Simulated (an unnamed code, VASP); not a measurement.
# MoS2: VASP beside the unnamed code

File INCAR:

```
ALGO = Normal ; DIPOL = 0.5 0.5 0.644
EDIFF = 1E-6 ; ENCUT = 400
GGA = PS ; GGA_COMPAT = False
IDIPOL = 3 ; ISIF = 2
ISMEAR = 0 ; IVDW = 13
LASPH = True ; LCHARG = True
LDIPOL = True ; LELF = True
LREAL = False ; LVACPOTAV = True
LVHAR = True ; LWAVE = False
NBANDS = 20 ; NELM = 120
NELMDL = -8 ; PREC = Accurate
SIGMA = 0.04
```

File KPOINTS:

```
k-points
0
Gamma
  12 12 1
```

File POSCAR:

```
MoS2
1.0
    3.1251710931      0.0000000000      0.0000000000
   -1.5625855466      2.7064775578      0.0000000000
    0.0000000000      0.0000000000     25.1567271062
S Mo
2 1
Direct
    0.6666666667      0.3333333333      0.5808879097
    0.6666666667      0.3333333333      0.7059639154
    0.3333333333      0.6666666667      0.6438664743
```

Input for the unnamed code:

```yaml
crystal:
  lattice:
    - [3.1251710931, 0.0, 0.0]
    - [-1.5625855466, 2.7064775578, 0.0]
    - [0.0, 0.0, 25.1567271062]
  atoms:
    - { symbol: S, position: [0.6666666667, 0.3333333333, 0.5808879097] }
    - { symbol: Mo, position: [0.3333333333, 0.6666666667, 0.6438664743] }
    - { symbol: S, position: [0.6666666667, 0.3333333333, 0.7059639154] }
basis:
  ecutwfc: 420
kpoints:
  mp_grid: { grid: [12, 12, 1] }
hamiltonian:
  xc: pbesol
  dispersion: d4
  pseudopotentials: { kind: paw, paw: { folder: soft_1 } }
scf:
  occupations: { method: gaussian, width: 0.04 }
  n_extra_bands: 7
  max_iter: 160
output:
  forces: true
  eigenvalues: true
  write_density: true
  write_potential: true
  elf: true
  volumetric_format: npy
efield:
  axis: 3
  dipole_correction: true
```

Alike in both runs: task single point; functional PBEsol; dispersion D4; k mesh 12 × 12 × 1; occupations gaussian, width 0.04 eV; no spin polarisation.

```csv
,VASP,unnamed code
version,VASP 6.6.1,unnamed code
potentials or method,"VASP PAW PBE potentials, release 64 (S, Mo_sv), cutoff 400 eV","scalar-relativistic, plane waves, PAW"
valence electrons in the cell,26,26
```

```csv
,VASP,unnamed code,unnamed code less VASP
gap on the k mesh at the Fermi level (eV),1.89,1.88,-0.005
least direct gap on the mesh (eV),1.89,1.88,-0.005
rms of the force components (eV/Å),0.177,0.177,0.0000
```

VASP's potentials were made for PBE, not for PBEsol, and the unnamed code warns of the same on its side.

Run times:

|  | VASP | unnamed code |
| --- | --- | --- |
| wall time | not given | 3.7 s |
| run on | 1 core | 4 threads |
| processor | Intel Xeon 6975P-C (Granite Rapids) | Intel Xeon Platinum 8259CL (Skylake/Cascade Lake) |
| launch command | `mpirun -np 1 vasp_std > vasp.out` | `dft run input.yaml --threads 4 --pin off --max-ram 10240MiB --backend cpu --events-out ev --progress --plain --runs-dir out` |

Each run was timed once on a shared host, so it is rough. A time includes anything else that the run computed. The unnamed code was a development build. These times show the scale of the cost.
